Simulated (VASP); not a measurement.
# LiMg12 in VASP: further runs

Runs on LiMg12. Level: PBE+D3(BJ). Tasks: single point.

Program: VASP 6.6.1. These are calculated values, not measurements. Logs are shortened: lines on timing, memory, paths and dates and some standing lists are left out, and cuts for length are marked.

### 1 The cell of the first run

The cell holds a slab with vacuum, 13 atoms: a = 6.420 Å, b = 6.420 Å, c = 17.213 Å, α = 90.00°, β = 90.00°, γ = 60.00°.

### 2 Single point, PBE+D3(BJ)

The input, INCAR:

```
SYSTEM = LiMg12
PREC = Accurate
ENCUT = 520
EDIFF = 1E-7
ISMEAR = 0
SIGMA = 0.1
LREAL = .FALSE.
LASPH = .TRUE.
NELM = 60
ALGO = Normal
ISIF = 2
LWAVE = .FALSE.
LCHARG = .TRUE.
GGA = PE
IVDW = 12
LELF = .TRUE.
LVHAR = .TRUE.
NBANDS = 26
```

The input, KPOINTS:

```
Automatic mesh
0
G
  5 5 1
  0 0 0
```

The input, POSCAR:

```
LiMg12
1.0
    6.4200000000      0.0000000000      0.0000000000
    3.2100000000      5.5598830000      0.0000000000
    0.0000000000      0.0000000000     17.2130400000
Mg Li
12 1
Direct
    0.0000000000      0.0000000000      0.0580955000
    0.5000000000      0.0000000000      0.0580955000
    0.0000000000      0.5000000000      0.0580955000
    0.5000000000      0.5000000000      0.0580955000
   -0.1679875733      0.3323435940      0.2099049800
    0.3329237800      0.3328845807      0.2075327455
   -0.1646025014      0.8360438004      0.2078917026
    0.3323693939      0.8322044778      0.2101053706
    0.0044273129      0.0045946091      0.3662384531
    0.5068097786     -0.0057828576      0.3541211585
   -0.0062956843      0.5073146654      0.3534065423
    0.4956384378      0.4957055758      0.3662651340
    0.2411131794      0.2474821427      0.4902782103
```

Potentials or basis: VASP PAW PBE potentials, release 64 (Mg, Li_sv).

Run with:

```console
> cat potpaw_PBE.64/Mg/POTCAR potpaw_PBE.64/Li_sv/POTCAR > POTCAR
> mpirun -np 1 vasp_std > vasp.out
```

OUTCAR:

```text
SYSTEM = LiMg12
   PREC = Accurate
   ENCUT = 520
   EDIFF = 1E-7
   ISMEAR = 0
   LREAL = .FALSE.
   LASPH = .TRUE.
   NELM = 60
   ISIF = 2
   GGA = PE
   IVDW = 12
 IVDW          = 12

 ion  position               nearest neighbor table
   1  0.000  0.000  0.058-   7 3.16   5 3.20   8 3.20   3 3.21   3 3.21   4 3.21   4 3.21   2 3.21
                             2 3.21
   2  0.500  0.000  0.058-   6 3.17   7 3.18   4 3.21   3 3.21   4 3.21   3 3.21   1 3.21   1 3.21
                             8 3.21
   3  0.000  0.500  0.058-   6 3.17   7 3.18   1 3.21   1 3.21   2 3.21   2 3.21   4 3.21   4 3.21
                             5 3.21
   4  0.500  0.500  0.058-   6 3.17   5 3.20   8 3.20   2 3.21   1 3.21   2 3.21   1 3.21   3 3.21
                             3 3.21
   5  0.832  0.332  0.210-  11 3.10   7 3.18   4 3.20   1 3.20   6 3.20   8 3.21   3 3.21   8 3.21
                             6 3.22   7 3.24   9 3.25  12 3.28
   6  0.333  0.333  0.208-  11 3.14  10 3.15   2 3.17   3 3.17   4 3.17   5 3.20   8 3.20   7 3.21
                             7 3.21   8 3.22   5 3.22  12 3.28
   7  0.835  0.836  0.208-  11 3.10  10 3.11   1 3.16   5 3.18   8 3.18   2 3.18   3 3.18   6 3.21
                             6 3.21   8 3.24   5 3.24   9 3.31
   8  0.332  0.832  0.210-  10 3.11   7 3.18   4 3.20   1 3.20   6 3.20   5 3.21   5 3.21   2 3.21
                             6 3.22   7 3.24   9 3.25  12 3.28
   9  0.004  0.005  0.366-  10 3.20  11 3.20  12 3.21  12 3.21  11 3.24  10 3.24   8 3.25   5 3.25
                             7 3.31
  10  0.507  0.994  0.354-  13 2.88   8 3.11   7 3.11  11 3.13   6 3.15  12 3.19   9 3.20   9 3.24
                            12 3.24  11 3.29
  11  0.994  0.507  0.353-  13 2.86   5 3.10   7 3.10  10 3.13   6 3.14  12 3.19   9 3.20   9 3.24
                            12 3.24  10 3.29
  12  0.496  0.496  0.366-  10 3.19  11 3.19   9 3.21   9 3.21  11 3.24  10 3.24   8 3.28   6 3.28
                             5 3.28
  13  0.241  0.247  0.490-  11 2.86  10 2.88

  LATTYP: Found a hexagonal cell.
 ALAT       =     6.4199999201
 C/A-ratio  =     2.6811589119

  Lattice vectors:

 A1 = (  -3.2100000000,  -5.5598830000,   0.0000000000)
 A2 = (   6.4200000000,   0.0000000000,   0.0000000000)
 A3 = (   0.0000000000,   0.0000000000,  17.2130400000)

Analysis of symmetry for initial positions (statically):
=====================================================================
 Subroutine PRICEL returns:
 Original cell was already a primitive cell.

 Routine SETGRP: Setting up the symmetry group for a
 hexagonal supercell.

 Subroutine GETGRP returns: Found  1 space group operations
 (whereof  1 operations were pure point group operations)
[... 143 lines left out ...]
   IALGO  =     38    algorithm
   IMIX   =      4    mixing-type and parameters
     AMIX     =   0.40;   BMIX     =  1.00
     AMIX_MAG =   1.60;   BMIX_MAG =  1.00
  volume/ion in A,a.u.               =      47.26       318.94
  Fermi-wavevector in a.u.,A,eV,Ry     =   0.577710  1.091714  4.540931  0.333749
  Thomas-Fermi vector in A             =   1.620723
   LORBIT       =      0    0 simple, 1 ext, 2 COOP (PROOUT), +10 PAW based schemes
   GGA     = PE    functional components
   LHFCALC =     F    Hartree Fock is set to
   AEXX    =    0.0000 exact exchange contribution
   IVDW    =    12    specifies the selected vdW correction
   LEPSILON=     F    determine dielectric tensor
   LRPA    =     F    only Hartree local field effects (RPA)
 non-spin polarized calculation
 Gauss-broadening in eV      SIGMA  =   0.10
  energy-cutoff  :      520.00
  volume of cell :      614.41
 maximum number of plane-waves:     16562
   NGX = 23   NGY = 23   NGZ = 65

 number of electron      27.0000004 magnetization

 Free energy of the ion-electron system (eV)
  ---------------------------------------------------
  ext. energy  EPLUGINS =         0.00000000
  ---------------------------------------------------
  free energy    TOTEN  =       -17.29103751 eV

  energy without entropy =      -17.24999909  energy(sigma->0) =      -17.27051830

 E-fermi :  -0.2404     XC(G=0):  -5.0634

 val. band max:       -0.2526200182   @ k =   0.4000  -0.4000   0.0000
 cond. band min:      -0.2191000198   @ k =   0.4000   0.4000   0.0000
 fundamental gap:      0.0335199984
 Fermi energy:        -0.2404299917

 k-point     1 :       0.0000    0.0000    0.0000
  band No.  band energies     occupation
      1     -48.5698      2.00000
      2      -6.7748      2.00000
      3      -5.5010      2.00000
      4      -3.5729      2.00000
      5      -2.1289      2.00000
      6      -2.0943      2.00000
[... 353 lines left out ...]
     24       2.8127      0.00000
     25       2.8566      0.00000
 [bands above 25 left out]

------------------------ aborting loop because EDIFF is reached ----------------------------------------

 Edisp (eV)   -2.57663

 E8    (eV) :    -1.1691

  FORCE on cell =-STRESS in cart. coord.  units (eV):
  Direction    XX          YY          ZZ          XY          YZ          ZX
  --------------------------------------------------------------------------------------
  -------------------------------------------------------------------------------------
  Total      -7.78540    -7.31260    -0.30867    -0.40325    -0.00642     0.01464
  in kB     -20.30173   -19.06882    -0.80491    -1.05154    -0.01673     0.03818
  external pressure =      -13.39 kB  Pullay stress =        0.00 kB

 VOLUME and BASIS-vectors are now :
 -----------------------------------------------------------------------------
  energy-cutoff  :      520.00
  volume of cell :      614.41
      direct lattice vectors                 reciprocal lattice vectors
     6.420000000  0.000000000  0.000000000     0.155763240 -0.089929950  0.000000000
     3.210000000  5.559883000  0.000000000     0.000000000  0.179859900  0.000000000
     0.000000000  0.000000000 17.213040000     0.000000000  0.000000000  0.058095490

 POSITION                                       TOTAL-FORCE (eV/Angst)
 -----------------------------------------------------------------------------------
      0.00000      0.00000      1.00000         0.043294      0.023601      0.007751
      3.21000      0.00000      1.00000        -0.035582      0.019199      0.005288
      1.60500      2.77994      1.00000        -0.000340     -0.039016      0.004809
      4.81500      2.77994      1.00000        -0.007016     -0.002685      0.010598
      6.40834      1.84779      3.61310        -0.002877      0.001710      0.001550
      3.20593      1.85080      3.57227        -0.001929     -0.000738     -0.001269
      8.04695      4.64831      3.57845        -0.004862     -0.003542     -0.005064
      4.80519      4.62696      3.61655        -0.000724     -0.003674      0.001115
      0.04317      0.02555      6.30408         0.002878      0.002254     -0.000538
      6.44516      5.52773      6.09550         0.003807      0.010382     -0.004704
      8.00806      2.82061      6.08320         0.009881     -0.000672     -0.000147
      4.77321      2.75607      6.30454        -0.002215     -0.001139      0.003208
      2.34236      1.37597      8.43918        -0.004315     -0.005679     -0.022597
 -----------------------------------------------------------------------------------
    total drift:                               -0.000171      0.000715     -0.000336

  FREE ENERGIE OF THE ION-ELECTRON SYSTEM (eV)
  ---------------------------------------------------
  free  energy   TOTEN  =       -19.8676705072 eV

  energy  without entropy=      -19.8266320926  energy(sigma->0) =      -19.84715130
```

stdout:

```text
POSCAR found type information on POSCAR MgLi
 POSCAR found :  2 types and      13 ions
 scaLAPACK will be used
 LDA part: xc-table for (Slater+PW92), standard interpolation
 POSCAR, INCAR and KPOINTS ok, starting setup
 FFT: planning ... GRIDC
 FFT: planning ... GRID_SOFT
 FFT: planning ... GRID
 WAVECAR not read
 entering main loop
```

Wall time 10 min (1 thread of Intel Xeon Platinum 8259CL at 2.50GHz (Skylake/Cascade Lake), shared host); peak memory 0.66 GiB.

What came out:

| Quantity | Value |
| --- | --- |
| Free energy | -19.8677 eV |
| Largest force | 0.050 eV/Å |
| Band gap on the k mesh | zero (an odd number of electrons rules out a gap without spin polarisation) |
| Dispersion energy per atom | -0.198 eV |

Forces in eV/Å, atoms in the order of the input:
```
Mg   0.043  0.024  0.008
Mg  -0.036  0.019  0.005
Mg   0.000 -0.039  0.005
Mg  -0.007 -0.003  0.011
Mg  -0.003  0.002  0.002
Mg  -0.002 -0.001 -0.001
Mg  -0.005 -0.004 -0.005
Mg  -0.001 -0.004  0.001
Mg   0.003  0.002 -0.001
Mg   0.004  0.010 -0.005
Mg   0.010 -0.001  0.000
Mg  -0.002 -0.001  0.003
Li  -0.004 -0.006 -0.023
```

Levels at points of the mesh, in eV from the Fermi level:
| k point | band 10 | band 11 | band 12 | band 13 | band 14 | band 15 | band 16 | band 17 | band 18 | band 19 |
| --- | --- | --- | --- | --- | --- | --- | --- | --- | --- | --- |
| (0.00, 0.00, 0.00) | -1.71 | -1.27 | -0.84 | -0.82 | -0.77 | -0.30 | -0.25 | -0.21 | 0.68 | 1.12 |

Caveat: the cutoff is under 1.25 times the usual one of these potentials, so pressure, stress and relaxed cells hold a basis-set (Pulay) error; there is no dipole correction, which matters where the two faces differ.

### 3 Single point, PBE+D3(BJ)

INCAR, as its differences from that of step 2:

```diff
@@ -3,3 +3,3 @@
 ENCUT = 520
-EDIFF = 1E-7
+EDIFF = 1E-6
 ISMEAR = 0
@@ -8,3 +8,3 @@
 LASPH = .TRUE.
-NELM = 60
+NELM = 100
 ALGO = Normal
```

KPOINTS is that of step 2.

The input, POSCAR:

```
LiMg12
1.0
    6.4200000000      0.0000000000      0.0000000000
    3.2100000000      5.5598830000      0.0000000000
    0.0000000000      0.0000000000     17.2130400000
Mg Li
12 1
Direct
    0.0000000000      0.0000000000      0.0580954904
    0.5000000000      0.0000000000      0.0580954904
   -0.0000000450      0.5000000899      0.0580954904
    0.4999999550      0.5000000899      0.0580954904
   -0.1679874843      0.3323435044      0.2099049906
    0.3329237821      0.3328845229      0.2075327775
   -0.1646024556      0.8360438520      0.2078916914
    0.3323693698      0.8322045626      0.2101053620
    0.0044273500      0.0045945211      0.3662384448
    0.5068098078     -0.0057828555      0.3541211779
   -0.0062956339      0.5073146323      0.3534065453
    0.4956384897      0.4957055751      0.3662651106
    0.2411131125      0.2474821862      0.4902781844
```

Potentials or basis: VASP PAW PBE potentials, release 64 (Mg, Li_sv).

Run with:

```console
> cat potpaw_PBE.64/Mg/POTCAR potpaw_PBE.64/Li_sv/POTCAR > POTCAR
> mpirun -np 1 vasp_std > vasp.out
```

It took 6.7 min on 1 thread of Intel Xeon Platinum 8259CL at 2.50GHz (Skylake/Cascade Lake), shared host; peak memory 0.66 GiB.

The run converged. Its results:

* Free energy: -19.8677 eV
* Largest force: 0.050 eV/Å
* Band gap on the k mesh: zero (an odd number of electrons rules out a gap without spin polarisation)
* Dispersion energy per atom: -0.198 eV

Forces in eV/Å, atoms in the order of the input:
```
Mg   0.043  0.024  0.008
Mg  -0.036  0.019  0.005
Mg   0.000 -0.039  0.005
Mg  -0.007 -0.003  0.011
Mg  -0.003  0.002  0.002
Mg  -0.002 -0.001 -0.001
Mg  -0.005 -0.004 -0.005
Mg  -0.001 -0.004  0.001
Mg   0.003  0.002 -0.001
Mg   0.004  0.010 -0.005
Mg   0.010 -0.001  0.000
Mg  -0.002 -0.001  0.003
Li  -0.004 -0.006 -0.023
```

Levels at points of the mesh, in eV from the Fermi level:
| k point | band 12 | band 13 | band 14 | band 15 | band 16 | band 17 |
| --- | --- | --- | --- | --- | --- | --- |
| (0.00, 0.00, 0.00) | -0.84 | -0.82 | -0.77 | -0.30 | -0.25 | -0.21 |

Caveat: the cutoff is under 1.25 times the usual one of these potentials, so pressure, stress and relaxed cells hold a basis-set (Pulay) error; there is no dipole correction, which matters where the two faces differ.

The gap in the log of VASP goes by the Fermi energy; the results here count the filled bands.